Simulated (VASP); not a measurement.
Runs of VASP 6.6.1 on KZnF3. The structure is that of space group Pm-3m (No. 221), or close to it. The cells are those of the table. 

```tsv
task	level	potentials or basis	cell	cutoff (eV)	smearing	gap on the mesh (eV)	pressure (GPa)	relaxed volume (Å³/atom)
single point	r2SCAN	VASP PAW PBE potentials, release 64 (K_sv, Zn, F)	a = 4.046 Å, 5 atoms	520	fermi-dirac 0.02 eV	4.59	0.3	-
single point	PBE	VASP PAW PBE potentials, release 64 (K_sv, Zn, F)	a = 4.128 Å, 5 atoms	520	fermi-dirac 0.02 eV	(c)	0.3	-
single point	PBE	VASP PAW PBE potentials, release 64 (K_sv, Zn, F)	a = 4.046 Å, 5 atoms	520	fermi-dirac 0.02 eV	3.80	(b)	-
single point	r2SCAN	VASP PAW PBE potentials, release 64 (K_sv, Zn, F)	a = 4.046 Å, 5 atoms	520	gaussian 0.01 eV	4.59	0.3	-
single point	LDA	VASP PAW LDA potentials, release 64 (K_sv, Zn, F)	a = 4.046 Å, 5 atoms	520	gaussian 0.01 eV	3.60	-4.2	-
relaxation of cell and atoms	LDA	VASP PAW LDA potentials, release 64 (K_sv, Zn, F)	relaxed from a = 4.128 Å, 5 atoms	600	fermi-dirac 0.02 eV	3.74	0.0	12.59
relaxation of cell and atoms	PBE	VASP PAW PBE potentials, release 64 (K_sv, Zn, F)	relaxed from a = 4.050 Å, 5 atoms	600	fermi-dirac 0.02 eV	3.64	0.0	(a)
single point	PBEsol	VASP PAW PBE potentials, release 64 (K_sv, Zn, F)	a = 4.053 Å, 5 atoms	520	fermi-dirac 0.02 eV	3.63	0.3	-
single point	LDA	VASP PAW LDA potentials, release 64 (K_sv, Zn, F)	a = 3.974 Å, 5 atoms	520	fermi-dirac 0.02 eV	3.75	(d)	-
relaxation of cell and atoms	PBEsol	VASP PAW PBE potentials, release 64 (K_sv, Zn, F)	relaxed from a = 4.128 Å, 5 atoms	600	fermi-dirac 0.02 eV	3.63	0.0	13.35
```

Alike in all rows: no spin polarisation; k mesh 6 × 6 × 6.

Task: Estimate the missing entries.

Result: (a) 14.11; (b) 5.2; (c) 3.65; (d) 0.5.

Caveats: the PAW data sets were made with another functional, which shifts forces and pressure a little (some runs); the volume moved by -10 % from the deposited cell, more than functionals usually miss (some runs).

A k mesh can miss the band edges.

Wall time of the runs with 5 atoms in the input: LDA single point (2 runs), 17 to 18 s each; PBE single point (2 runs), 15 to 21 s each; PBEsol single point, 20 s; PBE cell relaxation, 44 s; PBEsol cell relaxation, 52 s; LDA cell relaxation, 53 s; r2SCAN single point (2 runs), 63 to 64 s each. They ran on one MPI rank of Intel Xeon 6975P-C (Granite Rapids). Launch command: `mpirun -np 1 vasp_std > vasp.out`. Each time covers all that its run computed. The hosts were shared with other jobs, which can slow a run.
